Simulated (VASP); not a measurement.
# Al15ZnO24 (a cell with a defect) in VASP: further runs, part 2 of 2

VASP 6.6.1. Earlier steps stand in the parts before.

## 3. Single point, PBE

The input, INCAR:

```
SYSTEM = Al15ZnO24
PREC     = Accurate       ! precision mode
ENCUT    = 520            ! plane-wave cutoff, eV
EDIFF    = 1E-6           ! SCF threshold, eV
ISMEAR   = -1             ! smearing method
SIGMA    = 0.01           ! smearing width, eV
LREAL    = Auto         
LASPH    = .TRUE.         ! aspherical terms in the spheres
NELM     = 120            ! most SCF steps
ALGO     = Normal         ! electronic algorithm
ISIF     = 2              ! what is computed and relaxed
LWAVE    = .FALSE.        ! write WAVECAR
LCHARG   = .FALSE.        ! write CHGCAR
GGA      = PE             ! functional
NBANDS   = 126            ! bands
GGA_COMPAT= .FALSE.
```

The input, KPOINTS:

```
Automatic mesh
0
Gamma
  1 1 1
  0.25 0.25 0.25
```

The input, POSCAR:

```
Al15ZnO24
1.0
    2.4039417600      1.3879164200      4.3742070900
   -4.8078835200      2.7758328500      8.7484141900
    0.0000000000     -5.5516656900      8.7484141900
Al Zn O
15 1 24
Direct
    0.6568172621      0.3243289297      0.3235293450
    0.1492414325      0.0737422602      0.0736951743
    0.3551017017      0.1741922025      0.1750032514
    0.6480989169      0.3224296443      0.8261274538
    0.8509872928      0.4257183577      0.9272365123
    0.1527674467      0.0724026425      0.5731817225
    0.3533021148      0.1735128078      0.6773825683
    0.6452736718      0.8267964014      0.3242612345
    0.8562829953      0.9252961605      0.4253344932
    0.1490800805      0.5727387112      0.0736908326
    0.3513341731      0.6785310598      0.1732892714
    0.6506695838      0.8231262703      0.8236575038
    0.8532494232      0.9257547237      0.9253847735
    0.1484376444      0.5728178707      0.5744190487
    0.3522787516      0.6751365644      0.6778133386
    0.8627015698      0.4282525822      0.4301519374
    0.4465456775      0.0267032023      0.3742004456
    0.9485614780      0.1235495849      0.2771650835
    0.0595482361      0.3749992587      0.2120363026
    0.7514722023      0.2211073684      0.0277547861
    0.2787050096      0.2641445537      0.4738574703
    0.5538513311      0.4713288684      0.1255390694
    0.4450926192      0.0270020967      0.8752044143
    0.9444285225      0.1246165902      0.7775801597
    0.0559556754      0.3739575389      0.7215779990
    0.7559609404      0.2120513419      0.5289704134
    0.2509542182      0.2762410442      0.9713701582
    0.5320067522      0.4740223419      0.6376129727
    0.4223928894      0.5283078897      0.3753816618
    0.9455000850      0.6385063545      0.2646977221
    0.0589244495      0.8763095863      0.2212516740
    0.7507649854      0.7217723963      0.0277719680
    0.2521306558      0.7765124414      0.4719447396
    0.5589823099      0.9724369425      0.1236125743
    0.4454309478      0.5279874443      0.8759462239
    0.9391237968      0.6248182750      0.7804693332
    0.0585516099      0.8736461170      0.7223152517
    0.7511312439      0.7205919481      0.5274558480
    0.2520145538      0.7793286228      0.9693634293
    0.5610969558      0.9661924021      0.6265847437
```

Potentials or basis: VASP PAW PBE potentials, release 64 (Al, Zn, O).

Command:

```bash
cat potpaw_PBE.64/Al/POTCAR potpaw_PBE.64/Zn/POTCAR potpaw_PBE.64/O/POTCAR > POTCAR
mpirun -np 1 vasp_std > vasp.out
```

Wall time 4.4 min (1 thread of Intel Xeon (Emerald Rapids), shared host); peak memory 0.55 GiB.

The run converged. Its results:

| Item | Value |
| --- | --- |
| Free energy | -290.3833 eV |
| Pressure | 3.1 GPa |
| Largest force | 0.072 eV/Å |
| Band gap on the k mesh | zero (an odd number of electrons rules out a gap without spin polarisation) |

Forces on the atoms (eV/Å):
```
Al  -0.006 -0.005 -0.019
Al  -0.001  0.002 -0.008
Al   0.000 -0.005  0.009
Al   0.003 -0.004 -0.011
Al   0.004  0.009  0.002
Al  -0.002  0.002 -0.011
Al  -0.010  0.001  0.011
Al  -0.003  0.000 -0.011
Al   0.006 -0.007  0.005
Al   0.002 -0.009 -0.010
Al  -0.002  0.003  0.015
Al  -0.002  0.001 -0.007
Al  -0.002  0.006  0.010
Al   0.017  0.007  0.000
Al   0.000  0.008  0.005
Zn  -0.009  0.013 -0.007
O   -0.001  0.002 -0.003
O   -0.003  0.003  0.004
O    0.009  0.018 -0.014
O    0.002  0.001 -0.001
O    0.066 -0.004  0.028
O    0.006 -0.004  0.006
O    0.002 -0.004 -0.003
O    0.001 -0.003  0.000
O   -0.001 -0.003  0.001
O    0.018 -0.026 -0.025
O   -0.003  0.001 -0.001
O   -0.032 -0.054  0.019
O   -0.015  0.000 -0.024
O   -0.026  0.049  0.025
O   -0.001  0.003  0.002
O    0.000 -0.004 -0.003
O   -0.007  0.003 -0.002
O    0.004  0.003  0.002
O   -0.002  0.001  0.003
O   -0.006 -0.009  0.001
O   -0.001  0.003  0.004
O   -0.002 -0.003  0.006
O   -0.003  0.004  0.003
O    0.003  0.000  0.000
```

Stress tensor (GPa, compression positive):
```
 3.43 -0.07 -0.22
-0.07  3.25 -0.11
-0.22 -0.11  2.65
```

Levels at points of the mesh, in eV from the Fermi level:
| k point | band 98 | band 99 | band 100 | band 101 | band 102 | band 103 |
| --- | --- | --- | --- | --- | --- | --- |
| (0.25, 0.25, 0.25) | -0.46 | -0.37 | -0.11 | 0.00 | 6.36 | 8.20 |

Caveat: the k points lie up to 1.22 Å⁻¹ apart, too coarse for converged energies and pressures of a metal; an odd number of electrons without spin polarisation forces a metal; a magnetic or distorted state may lie lower.

## 4. Single point, PBE

INCAR, as its differences from that of step 3:

```diff
@@ -12,4 +12,7 @@
 LWAVE    = .FALSE.        ! write WAVECAR
-LCHARG   = .FALSE.        ! write CHGCAR
+LCHARG   = .TRUE.         ! write CHGCAR
 GGA      = PE             ! functional
+LELF     = .TRUE.         ! ELF
+LVHAR    = .TRUE.       
+NELECT   = 202.0        
 NBANDS   = 126            ! bands
```

KPOINTS is that of step 3.

The input, POSCAR:

```
Al15ZnO24
1.0
    2.4039417600      1.3879164200      4.3742070900
   -4.8078835200      2.7758328500      8.7484141900
    0.0000000000     -5.5516656900      8.7484141900
Al Zn O
15 1 24
Direct
    0.6557679476      0.3262476757      0.3280263163
    0.1449786371      0.0757189189      0.0736247198
    0.3480883998      0.1765288457      0.1752341779
    0.6436591060      0.3234234223      0.8259547247
    0.8441500496      0.4280459832      0.9273385591
    0.1468453273      0.0759772356      0.5722439985
    0.3559782041      0.1736865543      0.6747834245
    0.6427134041      0.8269233323      0.3230951839
    0.8504970717      0.9261866742      0.4259684608
    0.1394436510      0.5724925524      0.0782758194
    0.3437593963      0.6779624397      0.1752178212
    0.6449476888      0.8232777846      0.8243207071
    0.8511296120      0.9256101248      0.9250829930
    0.1507330254      0.5715592130      0.5722555010
    0.3469581527      0.6749325318      0.6786429271
    0.8696265817      0.4323162996      0.4337284258
    0.4433089162      0.0270550162      0.3738429797
    0.9451272482      0.1239773096      0.2773024154
    0.0579776441      0.3743517614      0.2118403001
    0.7467576623      0.2219922629      0.0276333024
    0.2829968569      0.2612629293      0.4751376773
    0.5500580408      0.4716265352      0.1264667730
    0.4408581846      0.0280521615      0.8752597720
    0.9409274813      0.1246728328      0.7789015369
    0.0500685739      0.3745513051      0.7219799661
    0.7535061817      0.2108488382      0.5319013089
    0.2458542734      0.2772860926      0.9705355636
    0.5234441861      0.4752075436      0.6408252263
    0.4165028869      0.5304640765      0.3746443463
    0.9386157358      0.6431215936      0.2619529918
    0.0548954401      0.8784068359      0.2206568513
    0.7446267484      0.7232594809      0.0272648952
    0.2476672311      0.7777615788      0.4717224852
    0.5546950451      0.9745864353      0.1226520859
    0.4384521197      0.5293126822      0.8778628824
    0.9325271459      0.6263613823      0.7804953249
    0.0542298817      0.8744287906      0.7220883456
    0.7470070305      0.7210061343      0.5274240112
    0.2490344627      0.7812454029      0.9680140373
    0.5566619289      0.9641399244      0.6278731318
```

Potentials or basis: VASP PAW PBE potentials, release 64 (Al, Zn, O).

Command:

```bash
cat potpaw_PBE.64/Al/POTCAR potpaw_PBE.64/Zn/POTCAR potpaw_PBE.64/O/POTCAR > POTCAR
mpirun -np 1 vasp_std > vasp.out
```

OUTCAR:

```text
SYSTEM = Al15ZnO24
   PREC = Accurate
   ENCUT = 520
   EDIFF = 1E-6
   ISMEAR = -1
   LREAL = Auto
   LASPH = .TRUE.
   NELM = 120
   ISIF = 2
   GGA = PE
   NELECT = 202.0

 ion  position               nearest neighbor table
   1  0.656  0.326  0.328-  21 1.86  19 1.92  18 1.92  22 1.93  29 1.93  26 1.95   3 2.79  16 2.79
                             7 2.79  11 2.83  16 3.19   9 3.29   5 3.30
   2  0.145  0.076  0.074-  31 1.86  20 1.88  23 1.88  27 1.96  18 1.97  34 1.99   3 2.66   5 2.82
                             9 2.82  13 2.83  11 3.26   3 3.26   7 3.26
   3  0.348  0.177  0.175-  19 1.83  20 1.88  17 1.88  18 1.97  34 1.98  27 2.00   2 2.66   1 2.79
                             4 2.80   8 2.80  10 3.24   6 3.25   2 3.26
   4  0.644  0.323  0.826-  28 1.83  27 1.87  24 1.88  20 1.97  25 1.98  35 2.01   5 2.68   3 2.80
                            15 2.81   7 2.85  16 3.17  13 3.25   5 3.27
   5  0.844  0.428  0.927-  36 1.86  22 1.87  27 1.88  35 1.97  20 2.00  25 2.01   4 2.68  10 2.82
                             2 2.82  14 2.84  12 3.23   4 3.27   1 3.30
   6  0.147  0.076  0.572-  26 1.83  17 1.88  37 1.90  21 1.93  24 2.00  40 2.00   7 2.67   9 2.82
                            13 2.83  16 2.83   7 3.24   3 3.25  15 3.28
   7  0.356  0.174  0.675-  26 1.83  23 1.87  25 1.90  21 1.90  24 2.01  40 2.02   6 2.67   1 2.79
                            12 2.81   4 2.85   6 3.24  14 3.25   2 3.26
   8  0.643  0.827  0.323-  30 1.82  33 1.88  34 1.88  17 1.96  38 1.99  31 2.01   9 2.68   3 2.80
                            11 2.81  15 2.85  16 3.18   9 3.24  13 3.26
   9  0.850  0.926  0.426-  40 1.86  33 1.87  18 1.87  31 1.98  17 1.99  38 2.01   8 2.68   6 2.82
[... 37 lines left out ...]
  39  0.249  0.781  0.968-  12 1.85  13 1.86  11 2.00  10 2.04
  40  0.557  0.964  0.628-  12 1.84   9 1.86   6 2.00   7 2.02

  LATTYP: Found a base centered monoclinic cell.
 ALAT       =    14.1357249055
 B/A-ratio  =     0.6802457681
 C/A-ratio  =     0.3664920511
 COS(beta)  =    -0.1016821385

  Lattice vectors:

 A1 = (   7.2118252800,  -1.3879164300,  -4.3742071000)
 A2 = (   2.4039417600,   6.9395821100,  -4.3742071000)
 A3 = (   2.4039417600,   1.3879164200,   4.3742070900)

Analysis of symmetry for initial positions (statically):
=====================================================================
 Subroutine PRICEL returns:
 Original cell was already a primitive cell.

 Routine SETGRP: Setting up the symmetry group for a
 base centered monoclinic supercell.

 Subroutine GETGRP returns: Found  1 space group operations
 (whereof  1 operations were pure point group operations)
 out of a pool of  4 trial point group operations.

The static configuration has the point symmetry C_1 .

Analysis of symmetry for dynamics (positions and initial velocities):
=====================================================================
 Subroutine PRICEL returns:
 Original cell was already a primitive cell.

 Routine SETGRP: Setting up the symmetry group for a
 base centered monoclinic supercell.

 Subroutine GETGRP returns: Found  1 space group operations
 (whereof  1 operations were pure point group operations)
 out of a pool of  4 trial point group operations.

The dynamic configuration has the point symmetry C_1 .

 Subroutine INISYM returns: Found  1 space group operations
 (whereof  1 operations are pure point group operations),
 and found     1 'primitive' translations

----------------------------------------------------------------------------------------

                                     Primitive cell

  volume of cell :     350.2659
[... 124 lines left out ...]
   number of dos      NEDOS =    301   number of ions     NIONS =     40
   total plane-waves  NPLWV = 256000
   dimension x,y,z NGX =    40 NGY =   80 NGZ =   80
   dimension x,y,z NGXF=    80 NGYF=  160 NGZF=  160
   ions per type =              15   1  24
   NGX,Y,Z   is equivalent  to a cutoff of  12.84, 12.84, 12.84 a.u.
   NGXF,Y,Z  is equivalent  to a cutoff of  25.67, 25.67, 25.67 a.u.
 SYSTEM =  Al15ZnO24
   PREC   = accura    normal or accurate (medium, high low for compatibility)
   ISTART =      0    job   : 0-new  1-cont  2-samecut
   ICHARG =      2    charge: 1-file 2-atom 10-const
   ISPIN  =      1    spin polarized calculation?
   LNONCOLLINEAR =      F non collinear calculations
   LSORBIT =      F    spin-orbit coupling
   LASPH  =      T    aspherical Exc in radial PAW
   ENCUT  =  520.0 eV  38.22 Ry    6.18 a.u.   9.63 19.27 19.27*2*pi/ulx,y,z
   NELM   =    120;   NELMIN=  2; NELMDL= -5     # of ELM steps
   EDIFF  = 0.1E-05   stopping-criterion for ELM
   LREAL  =      T    real-space projection
   EDIFFG = 0.1E-04   stopping-criterion for IOM
   NSW    =      0    number of steps for IOM
   IBRION =     -1    ionic relax: 0-MD 1-quasi-New 2-CG
   NFREE  =      0    steps in history (QN), initial steepest desc. (CG)
   ISIF   =      2    stress and relaxation
   ISYM   =      2    0-nonsym 1-usesym 2-fastsym
   POTIM  = 0.5000    time-step for ionic-motion
   TEBEG  =    0.0;   TEEND  =   0.0 temperature during run
   PSTRESS=    0.0 pullay stress
   NELECT =     202.0000    total number of electrons
   NUPDOWN=      -1.0000    fix difference up-down
   EMIN   =  10.00;   EMAX   =-10.00  energy-range for DOS
   EFERMI =   0.00;   METHOD = LEGACY
   ISMEAR =    -1;   SIGMA  =   0.01  broadening in eV -4-tet -1-fermi 0-gaus
   EFERMI_NEDOS =   21; number of points for ismear=-14 and -15
   IALGO  =     38    algorithm
   IMIX   =      4    mixing-type and parameters
     AMIX     =   0.40;   BMIX     =  1.00
     AMIX_MAG =   1.60;   BMIX_MAG =  1.00
  volume/ion in A,a.u.               =       8.76        59.09
  Fermi-wavevector in a.u.,A,eV,Ry     =   1.362676  2.575085 25.264474  1.856886
  Thomas-Fermi vector in A             =   2.489145
   LORBIT       =      0    0 simple, 1 ext, 2 COOP (PROOUT), +10 PAW based schemes
   GGA     = PE    functional components
   LHFCALC =     F    Hartree Fock is set to
   AEXX    =    0.0000 exact exchange contribution
   IVDW    =     0    specifies the selected vdW correction
   LEPSILON=     F    determine dielectric tensor
   LRPA    =     F    only Hartree local field effects (RPA)
 non-spin polarized calculation
  energy-cutoff  :      520.00
  volume of cell :      350.27
 maximum number of plane-waves:      9444
 NGX is ok and might be reduce to    40

 number of electron     202.0000000 magnetization

 Free energy of the ion-electron system (eV)
  ---------------------------------------------------
  ext. energy  EPLUGINS =         0.00000000
  ---------------------------------------------------
  free energy    TOTEN  =      -284.40663086 eV

  energy without entropy =     -284.40663086  energy(sigma->0) =     -284.40663086

 E-fermi :   6.3872     XC(G=0): -11.6248

 val. band max:        6.1436457924   @ k =   0.2500   0.2500   0.2500
 cond. band min:      12.1547288452   @ k =   0.2500   0.2500   0.2500
 fundamental gap:      6.0110830528
 Fermi energy:         6.3871597885

 k-point     1 :       0.2500    0.2500    0.2500
  band No.  band energies     occupation
      1     -13.3008      2.00000
      2     -12.3508      2.00000
      3     -12.3337      2.00000
      4     -12.2802      2.00000
      5     -12.2339      2.00000
      6     -12.1199      2.00000
[... 105 lines left out ...]
    112      15.4044      0.00000
    113      15.5384      0.00000
 [bands above 113 left out]

------------------------ aborting loop because EDIFF is reached ----------------------------------------

  FORCE on cell =-STRESS in cart. coord.  units (eV):
  Direction    XX          YY          ZZ          XY          YZ          ZX
  --------------------------------------------------------------------------------------
  -------------------------------------------------------------------------------------
  Total       19.5594862     19.3304515     18.2704949     -0.3945382     -0.1848512      0.0590900
  in kB       89.4685063     88.4208616     83.5724350     -1.8046869     -0.8455416      0.2702881
  external PRESSURE =      87.1539343 kB  Pullay stress =       0.0000000 kB

 VOLUME and BASIS-vectors are now :
 -----------------------------------------------------------------------------
  energy-cutoff  :      520.00
  volume of cell :      350.27
      direct lattice vectors                 reciprocal lattice vectors
     2.403941760  1.387916420  4.374207090     0.207991728  0.120084080  0.076204287
    -4.807883520  2.775832850  8.748414190    -0.103995864  0.060042040  0.038102144
     0.000000000 -5.551665690  8.748414190    -0.000000000 -0.120084080  0.038102144

 POSITION                                       TOTAL-FORCE (eV/Angst)
 -----------------------------------------------------------------------------------
      0.00787     -0.00533      8.59232        -0.001694      0.002187     -0.010249
     -0.01553      0.00266      1.94069         0.003409     -0.002016     -0.004614
     -0.01195      0.00029      4.59998         0.004386     -0.007541      0.011202
     -0.00766     -2.79431     12.87073         0.009296     -0.001135     -0.012972
     -0.02871     -2.78848     15.54995         0.003290     -0.003129      0.008215
     -0.01228     -2.76220      6.31324        -0.000872      0.002752     -0.008911
[... 32 lines left out ...]
     -3.15747     -2.85984     16.39257         0.001092      0.001865      0.000323
     -3.29729     -0.03685     16.36254         0.012458     -0.000456     -0.005484
 -----------------------------------------------------------------------------------
    total drift:                               -0.018131      0.003213     -0.012828

  FREE ENERGIE OF THE ION-ELECTRON SYSTEM (eV)
  ---------------------------------------------------
  free  energy   TOTEN  =      -284.4066308602 eV

  energy  without entropy=     -284.4066308602  energy(sigma->0) =     -284.40663086
```

Wall time 3 min (1 thread of Intel Xeon 8481C, shared host); peak memory 0.55 GiB.

Results:

- Free energy: -284.4066 eV
- Largest force: 0.059 eV/Å

Forces in eV/Å, atoms in the order of the input:
```
Al  -0.002  0.002 -0.010
Al   0.003 -0.002 -0.005
Al   0.004 -0.008  0.011
Al   0.009 -0.001 -0.013
Al   0.003 -0.003  0.008
Al  -0.001  0.003 -0.009
Al   0.002 -0.007  0.008
Al  -0.002  0.006 -0.010
Al  -0.011  0.010  0.011
Al  -0.004 -0.010 -0.002
Al   0.000  0.008  0.009
Al  -0.010 -0.001 -0.007
Al   0.000 -0.004  0.013
Al   0.007  0.002  0.003
Al  -0.005  0.002  0.012
Zn  -0.008 -0.003 -0.026
O    0.001 -0.004 -0.002
O    0.001 -0.001 -0.003
O    0.004  0.026 -0.013
O   -0.001 -0.001  0.000
O    0.054  0.001  0.022
O   -0.001 -0.002  0.000
O   -0.002 -0.002  0.000
O   -0.003 -0.003  0.005
O   -0.001 -0.003  0.004
O    0.019 -0.010 -0.016
O   -0.008  0.008 -0.002
O   -0.031 -0.048  0.017
O   -0.011  0.002 -0.007
O   -0.027  0.044  0.020
O    0.005 -0.002  0.000
O    0.008  0.001 -0.006
O   -0.004 -0.001 -0.001
O    0.003  0.003  0.000
O    0.000  0.003 -0.002
O    0.000  0.000 -0.004
O    0.000  0.000 -0.006
O   -0.003 -0.006  0.004
O    0.001  0.002  0.000
O    0.012  0.000 -0.005
```

Levels at points of the mesh, in eV from the Fermi level:
| k point | band 97 | band 98 | band 99 | band 100 | band 101 | band 102 | band 103 | band 104 | band 105 | band 106 |
| --- | --- | --- | --- | --- | --- | --- | --- | --- | --- | --- |
| (0.25, 0.25, 0.25) | -1.05 | -0.94 | -0.86 | -0.43 | -0.24 | 5.77 | 7.58 | 8.27 | 8.34 | 8.44 |

Caveat: the k points lie up to 1.22 Å⁻¹ apart, too coarse for converged energies, forces and pressures; the cell carries a net charge on a neutralising background, which shifts energy and pressure; the cell is charged against a uniform background, so pressure and absolute levels hang on convention.

The gap in the log of VASP goes by the Fermi energy; the results here count the filled bands.